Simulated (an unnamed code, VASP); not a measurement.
# Zr3B: VASP beside the unnamed code

File INCAR:

```
SYSTEM = Zr3B
PREC = Accurate
ENCUT = 600
EDIFF = 1E-6
ISMEAR = 0
SIGMA = 0.1
LREAL = .False.
LASPH = .True.
NELM = 100
ALGO = Fast
ISIF = 3
LWAVE = .False.
LCHARG = .False.
GGA = PE
IBRION = 2
NSW = 100
EDIFFG = -0.01
```

KPOINTS

```
Automatic mesh
0
Gamma
  12 12 12
  0 0 0
```

The input POSCAR:

```
Zr3B
1.0
    4.1517765615      0.0000000000      0.0000000000
    0.0000000000      4.1517765615      0.0000000000
    0.0000000000      0.0000000000      4.1517765615
Zr B
3 1
Direct
    0.0000000000      0.5000000000      0.5000000000
    0.5000000000      0.0000000000      0.5000000000
    0.5000000000      0.5000000000      0.0000000000
    0.0000000000      0.0000000000      0.0000000000
```

Input for the unnamed code:

```yaml
crystal:
  lattice:
    - [4.1517765615, 0.0, 0.0]
    - [0.0, 4.1517765615, 0.0]
    - [0.0, 0.0, 4.1517765615]
  atoms:
    - { symbol: Zr, position: [0.0, 0.5, 0.5] }
    - { symbol: Zr, position: [0.5, 0.0, 0.5] }
    - { symbol: Zr, position: [0.5, 0.5, 0.0] }
    - { symbol: B, position: [0.0, 0.0, 0.0] }
basis:
  ecutwfc: 420
kpoints:
  mp_grid: { grid: [12, 12, 12] }
hamiltonian:
  xc: pbe
scf:
  occupations: { method: gaussian, width: 0.1 }
output:
  forces: true
  stress: true
  eigenvalues: true
relax:
  adjacent_minimum: "off"
  f_tol: 0.01
  max_steps: 80
  cell: { stress_tol: 0.05 }
```

Alike in both runs: task relaxation of cell and atoms; functional PBE; k mesh 12 × 12 × 12; occupations gaussian, width 0.1 eV; no spin polarisation.

```csv
,VASP,unnamed code
version,VASP 6.6.1,unnamed code
potentials or method,"VASP PAW PBE potentials, release 64 (Zr_sv, B)","scalar-relativistic, plane waves, PAW"
plane-wave cutoff (eV),600,420
valence electrons in the cell,39,39
```

```tsv
	VASP	unnamed code	unnamed code less VASP
gap on the k mesh at the Fermi level, each at its own relaxed structure (eV)	none	none	-
relaxed volume (Å³/atom)	17.92	17.91	-0.012
relaxed length of the cell vector where the two differ most in proportion (Å)	4.154	4.153	-0.0009
```

A gap of «none» marks a metal or a gap that the smearing closes.

Cost of the runs:

|  | VASP | unnamed code |
| --- | --- | --- |
| wall time | not given | 63 s |
| run on | 1 core | 1 thread |
| processor | virtual AMD Turin | not recorded |
| launch command | `mpirun -np 1 vasp_std > vasp.out` | `dft run input.yaml --threads 1 --pin off --max-ram 2560MiB --backend cpu --events-out ev --progress --plain --runs-dir out` |

Each run was timed once on a host shared with other jobs, which can slow it. The unnamed code's time covers its whole relaxation, of 4 steps. The unnamed code was a development build.
